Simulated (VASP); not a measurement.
# SiC (F-43m) in VASP: relaxation of cell and atoms with PBE+D4

Aim: the relaxation of cell and atoms of SiC with PBE+D4.

Program: VASP 6.6.1. These are calculated values, not measurements. Logs are shortened: lines on timing, memory, paths and dates and some standing lists are left out, and cuts for length are marked.

### 1 The cell of the first run

Symmetry: F-43m, No. 216, cubic system. The conventional cell has a = 4.354 Å, b = 4.354 Å, c = 4.354 Å, α = 90.00°, β = 90.00°, γ = 90.00°. Si (site symmetry -43m) has 4 C at 1.89 Å within 2.5 Å. Within 2.5 Å of C (site symmetry -43m) lie 4 Si at 1.89 Å.

### 2 Relaxation of cell and atoms, PBE+D4

The input, INCAR:

```
PREC = Accurate
ENCUT = 600
EDIFF = 1E-7
ISMEAR = 0
SIGMA = 0.02
LREAL = False
LASPH = True
NELM = 120
ALGO = Normal
ISIF = 3
LWAVE = False
LCHARG = False
GGA = PE
IVDW = 13
IBRION = 2
NSW = 100
EDIFFG = -0.005
GGA_COMPAT = False
NELMIN = 4
```

The input, KPOINTS:

```
Automatic mesh
0
Gamma
  10 10 10
```

The input, POSCAR:

```
SiC
1.0
    0.0000000000      2.1769966200      2.1769966200
    2.1769966200      0.0000000000      2.1769966200
    2.1769966200      2.1769966200      0.0000000000
Si C
1 1
Direct
    0.7500000000      0.7500000000      0.7500000000
    0.0000000000      0.0000000000      0.0000000000
```

Potentials or basis: VASP PAW PBE potentials, release 64 (Si, C).

On the command line:

```
$ cat potpaw_PBE.64/Si/POTCAR potpaw_PBE.64/C/POTCAR > POTCAR
$ mpirun -np 1 vasp_std > vasp.out
```

OUTCAR:

```text
PREC = Accurate
   ENCUT = 600
   EDIFF = 1E-7
   ISMEAR = 0
   LREAL = False
   LASPH = True
   NELM = 120
   ISIF = 3
   GGA = PE
   IVDW = 13
   IBRION = 2
   NSW = 100
   EDIFFG = -0.005
   NELMIN = 4

 ion  position               nearest neighbor table
   1  0.750  0.750  0.750-   2 1.89   2 1.89   2 1.89   2 1.89
   2  0.000  0.000  0.000-   1 1.89   1 1.89   1 1.89   1 1.89

  LATTYP: Found a face centered cubic cell.
 ALAT       =     4.3539932400

  Lattice vectors:

 A1 = (   0.0000000000,   2.1769966200,   2.1769966200)
 A2 = (   2.1769966200,   0.0000000000,   2.1769966200)
 A3 = (   2.1769966200,   2.1769966200,   0.0000000000)

Analysis of symmetry for initial positions (statically):
=====================================================================
 Subroutine PRICEL returns:
 Original cell was already a primitive cell.

 Routine SETGRP: Setting up the symmetry group for a
 face centered cubic supercell.

 Subroutine GETGRP returns: Found 24 space group operations
 (whereof 24 operations were pure point group operations)
 out of a pool of 48 trial point group operations.

The static configuration has the point symmetry T_d .

Analysis of symmetry for dynamics (positions and initial velocities):
=====================================================================
 Subroutine PRICEL returns:
 Original cell was already a primitive cell.

 Routine SETGRP: Setting up the symmetry group for a
 face centered cubic supercell.

 Subroutine GETGRP returns: Found 24 space group operations
 (whereof 24 operations were pure point group operations)
 out of a pool of 48 trial point group operations.

The dynamic configuration has the point symmetry T_d .

 Subroutine INISYM returns: Found 24 space group operations
 (whereof 24 operations are pure point group operations),
 and found     1 'primitive' translations

----------------------------------------------------------------------------------------

                                     Primitive cell

  volume of cell :      20.6349

  direct lattice vectors                    reciprocal lattice vectors
     0.000000000  2.176996620  2.176996620    -0.229674220  0.229674220  0.229674220
     2.176996620  0.000000000  2.176996620     0.229674220 -0.229674220  0.229674220
     2.176996620  2.176996620  0.000000000     0.229674220  0.229674220 -0.229674220

  length of vectors
     3.078738145  3.078738145  3.078738145     0.397807418  0.397807418  0.397807418

  position of ions in fractional coordinates (direct lattice)
     0.750000000  0.750000000  0.750000000
     0.000000000  0.000000000  0.000000000

  ion indices of the primitive-cell ions
   primitive index   ion index
                 1           1
                 2           2

----------------------------------------------------------------------------------------

 KPOINTS: Automatic mesh

Automatic generation of k-mesh.
 Grid dimensions read from file:
 generate k-points for:   10   10   10

 Generating k-lattice:

  Cartesian coordinates                     Fractional coordinates (reciprocal lattice)
    -0.022967422  0.022967422  0.022967422     0.100000000  0.000000000  0.000000000
     0.022967422 -0.022967422  0.022967422     0.000000000  0.100000000  0.000000000
     0.022967422  0.022967422 -0.022967422     0.000000000  0.000000000  0.100000000

  Length of vectors
     0.039780742  0.039780742  0.039780742

  Shift w.r.t. Gamma in fractional coordinates (k-lattice)
     0.000000000  0.000000000  0.000000000

 Subroutine IBZKPT returns following result:
 ===========================================

 Found     47 irreducible k-points:

 Following reciprocal coordinates:
            Coordinates               Weight
  0.000000  0.000000  0.000000      1.000000
  0.100000  0.000000  0.000000      8.000000
  0.200000  0.000000  0.000000      8.000000
  0.300000  0.000000  0.000000      8.000000
  0.400000  0.000000  0.000000      8.000000
  0.500000  0.000000  0.000000      4.000000
[... 16 lines left out ...]
  0.300000  0.300000  0.000000      6.000000
  0.400000  0.300000  0.000000     24.000000
 [... further k-points ...]
   k-points           NKPTS =     47   k-points in BZ     NKDIM =     47   number of bands    NBANDS=      8
   number of dos      NEDOS =    301   number of ions     NIONS =      2
   total plane-waves  NPLWV =  21952
   dimension x,y,z NGX =    28 NGY =   28 NGZ =   28
   dimension x,y,z NGXF=    56 NGYF=   56 NGZF=   56
   ions per type =               1   1
   NGX,Y,Z   is equivalent  to a cutoff of  15.12, 15.12, 15.12 a.u.
   NGXF,Y,Z  is equivalent  to a cutoff of  30.24, 30.24, 30.24 a.u.
 SYSTEM =  unknown system
   PREC   = accura    normal or accurate (medium, high low for compatibility)
   ISTART =      0    job   : 0-new  1-cont  2-samecut
   ICHARG =      2    charge: 1-file 2-atom 10-const
   ISPIN  =      1    spin polarized calculation?
   LNONCOLLINEAR =      F non collinear calculations
   LSORBIT =      F    spin-orbit coupling
   LASPH  =      T    aspherical Exc in radial PAW
   ENCUT  =  600.0 eV  44.10 Ry    6.64 a.u.   6.15  6.15  6.15*2*pi/ulx,y,z
   NELM   =    120;   NELMIN=  4; NELMDL= -5     # of ELM steps
   EDIFF  = 0.1E-06   stopping-criterion for ELM
   LREAL  =      F    real-space projection
   EDIFFG = -.5E-02   stopping-criterion for IOM
   NSW    =    100    number of steps for IOM
   IBRION =      2    ionic relax: 0-MD 1-quasi-New 2-CG
   NFREE  =      1    steps in history (QN), initial steepest desc. (CG)
   ISIF   =      3    stress and relaxation
   ISYM   =      2    0-nonsym 1-usesym 2-fastsym
   POTIM  = 0.5000    time-step for ionic-motion
   TEBEG  =    0.0;   TEEND  =   0.0 temperature during run
   PSTRESS=    0.0 pullay stress
   NELECT =       8.0000    total number of electrons
   NUPDOWN=      -1.0000    fix difference up-down
   EMIN   =  10.00;   EMAX   =-10.00  energy-range for DOS
   EFERMI =   0.00;   METHOD = LEGACY
   ISMEAR =     0;   SIGMA  =   0.02  broadening in eV -4-tet -1-fermi 0-gaus
   EFERMI_NEDOS =   21; number of points for ismear=-14 and -15
   IALGO  =     38    algorithm
   IMIX   =      4    mixing-type and parameters
     AMIX     =   0.40;   BMIX     =  1.00
     AMIX_MAG =   1.60;   BMIX_MAG =  1.00
  volume/ion in A,a.u.               =      10.32        69.63
  Fermi-wavevector in a.u.,A,eV,Ry     =   1.193723  2.255810 19.387972  1.424976
  Thomas-Fermi vector in A             =   2.329731
   LORBIT       =      0    0 simple, 1 ext, 2 COOP (PROOUT), +10 PAW based schemes
   GGA     = PE    functional components
   LHFCALC =     F    Hartree Fock is set to
   AEXX    =    0.0000 exact exchange contribution
   IVDW    =    13    specifies the selected vdW correction
   LEPSILON=     F    determine dielectric tensor
   LRPA    =     F    only Hartree local field effects (RPA)
 conjugate gradient relaxation of ions
 non-spin polarized calculation
 Gauss-broadening in eV      SIGMA  =   0.02
  energy-cutoff  :      600.00
  volume of cell :       20.63
 maximum number of plane-waves:       701
 NGX is ok and might be reduce to    28
   NGX = 13   NGY = 13   NGZ = 13

--------------------------------------- Ionic step        1  -------------------------------------------

 number of electron       8.0000000 magnetization

 Free energy of the ion-electron system (eV)
  ---------------------------------------------------
  ext. energy  EPLUGINS =         0.00000000
  ---------------------------------------------------
  free energy    TOTEN  =       -15.05786717 eV

  energy without entropy =      -15.05786717  energy(sigma->0) =      -15.05786717

------------------------ aborting loop because EDIFF is reached ----------------------------------------

  DFT-D4 for vdW energy calculation

  Edisp (eV):   -0.65998

  FORCE on cell =-STRESS in cart. coord.  units (eV):
  Direction    XX          YY          ZZ          XY          YZ          ZX
  --------------------------------------------------------------------------------------
  -------------------------------------------------------------------------------------
  Total      -0.07066    -0.07066    -0.07066     0.00000     0.00000    -0.00000
  in kB      -5.48597    -5.48597    -5.48597     0.00000     0.00000    -0.00000
  external pressure =       -5.49 kB  Pullay stress =        0.00 kB
[... 101 lines left out ...]
  energy  without entropy=      -15.7180129835  energy(sigma->0) =      -15.71801298

--------------------------------------- Ionic step        4  -------------------------------------------

 number of electron       8.0000000 magnetization

 Free energy of the ion-electron system (eV)
  ---------------------------------------------------
  ext. energy  EPLUGINS =         0.00000000
  ---------------------------------------------------
  free energy    TOTEN  =       -15.05658716 eV

  energy without entropy =      -15.05658716  energy(sigma->0) =      -15.05658716

 E-fermi :   8.2629     XC(G=0): -11.3791

 val. band max:        8.1654236245   @ k =   0.0000   0.0000   0.0000
 cond. band min:       9.5179280014   @ k =   0.5000   0.5000   0.0000
 fundamental gap:      1.3525043769
 Fermi energy:         8.2629258492

 k-point     1 :       0.0000    0.0000    0.0000
  band No.  band energies     occupation
      1      -7.2790      2.00000
      2       8.1654      2.00000
      3       8.1654      2.00000
      4       8.1654      2.00000
      5      14.4607      0.00000
      6      15.5102      0.00000
      7      15.5102      0.00000
      8      15.5102      0.00000
[... 243 lines left out ...]
 k-point    24 :       0.4000    0.3000    0.0000
  band No.  band energies     occupation
      1      -4.1241      2.00000
      2       2.5797      2.00000
      3       5.0040      2.00000
      4       5.5329      2.00000
      5      11.0397      0.00000
      6      13.8126      0.00000
      7      19.8444      0.00000
      8      20.1480      0.00000

 [... further k-points ...]

------------------------ aborting loop because EDIFF is reached ----------------------------------------

  DFT-D4 for vdW energy calculation

  Edisp (eV):   -0.66143

  FORCE on cell =-STRESS in cart. coord.  units (eV):
  Direction    XX          YY          ZZ          XY          YZ          ZX
  --------------------------------------------------------------------------------------
  -------------------------------------------------------------------------------------
  Total       0.00004     0.00004     0.00004     0.00000     0.00000     0.00000
  in kB       0.00308     0.00308     0.00308     0.00000     0.00000     0.00000
  external pressure =        0.00 kB  Pullay stress =        0.00 kB
[... 17 lines left out ...]
  FREE ENERGIE OF THE ION-ELECTRON SYSTEM (eV)
  ---------------------------------------------------
  free  energy   TOTEN  =       -15.7180199863 eV

  energy  without entropy=      -15.7180199863  energy(sigma->0) =      -15.71801999

 reached required accuracy - stopping structural energy minimisation
```

Run time: 34 s. Hardware: 1 thread of Intel Xeon 8481C, shared host; peak memory 0.15 GiB.

Results:

| Quantity | Value |
| --- | --- |
| Free energy | -15.7180 eV |
| Relaxed volume | 10.29 Å³/atom |
| Relaxed cell | a = 3.076 Å, b = 3.076 Å, c = 3.076 Å, α = 60.00°, β = 60.00°, γ = 60.00° |
| Space group after relaxing (to 0.1 Å) | F-43m (No. 216) |
| Energy gained by relaxing | 0.1 meV/atom |
| Ionic steps | 4 |
| Pressure after relaxing | 0.0 GPa |
| Band gap on the k mesh | 1.35 eV (least direct gap 4.55 eV) |
| Dispersion energy per atom | -0.331 eV |

Step by step:
| step | energy change (eV) | largest force (eV/Å) | pressure (GPa) | volume (Å³) |
| --- | --- | --- | --- | --- |
| 1 | 0.0000 | 0.0000 | -0.55 | 20.63 |
| 2 | -0.0001 | 0.0000 | 0.58 | 20.53 |
| 3 | -0.0002 | 0.0000 | 0.16 | 20.57 |
| 4 | -0.0002 | 0.0000 | 0.00 | 20.58 |

Final structure:
```
Si C
1.0
     0.00000    2.17518    2.17518
     2.17518    0.00000    2.17518
     2.17518    2.17518    0.00000
Si C
1 1
Direct
  0.75000 0.75000 0.75000
  0.00000 0.00000 0.00000
```

A k mesh can miss the band edges.
